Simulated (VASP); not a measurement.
Write the native input for VASP 6.6.1 that does the following.

```
Task                   : single point
Functional             : r2SCAN
Potentials or basis    : VASP PAW PBE potentials, release 64 (Al, Cu)
Cutoff                 : 660 eV
k mesh                 : 12 × 12 × 12
Occupations            : gaussian, width 0.15 eV
Spin                   : no spin polarisation
Dipole correction      : no
Further INCAR settings : ALGO = Normal; EDIFF = 1e-06; NBANDS = 14
```

Crystal: AlCu.

```
Al Cu
1.0
     2.95684    0.00000    0.00000
     0.00000    2.95684    0.00000
     0.00000    0.00000    2.95684
Al Cu
1 1
Direct
  0.00000 0.00000 0.00000
  0.50000 0.50000 0.50000
```

One way to write it, as run:

POSCAR

```
AlCu
1.0
    2.9568445712      0.0000000000      0.0000000000
    0.0000000000      2.9568445712      0.0000000000
    0.0000000000      0.0000000000      2.9568445712
Al Cu
1 1
Direct
    0.0000000000      0.0000000000      0.0000000000
    0.5000000000      0.5000000000      0.5000000000
```

INCAR.step1

```
ALGO = Normal
EDIFF = 1E-5
ENCUT = 660
GGA = PE
GGA_COMPAT = F
ISMEAR = 0
LASPH = T
LCHARG = F
LREAL = F
LWAVE = T
NBANDS = 14
NELM = 120
PREC = Accurate
SIGMA = 0.15
```

INCAR.step2

```
ALGO = Normal
EDIFF = 1E-6
ENCUT = 660
GGA_COMPAT = F
ISIF = 2
ISMEAR = 0
ISTART = 1
LASPH = T
LCHARG = T
LELF = T
LMIXTAU = T
LREAL = F
LVHAR = T
LWAVE = F
METAGGA = R2SCAN
NBANDS = 14
NELM = 120
PREC = Accurate
SIGMA = 0.15
```

KPOINTS

```
k-points
0
Gamma
  12 12 12
```

Potentials or basis: VASP PAW PBE potentials, release 64 (Al, Cu).

Run with:

```console
$ cat potpaw_PBE.64/Al/POTCAR potpaw_PBE.64/Cu/POTCAR > POTCAR
$ cp INCAR.step1 INCAR
$ mpirun -np 1 vasp_std > vasp.out
$ cp INCAR.step2 INCAR
$ mpirun -np 1 vasp_std > vasp.out
```

Results of the run:

```yaml
Pressure: -0.1 GPa
Band_gap_on_the_k_mesh: zero (bands 7 and 8 overlap by 5.07 eV)
```

Caveat: the PAW data sets were made with another functional, which shifts forces and pressure a little.

It took 3.9 min on 1 thread of Intel Xeon 8481C, on a shared host, peak memory 0.19 GiB.
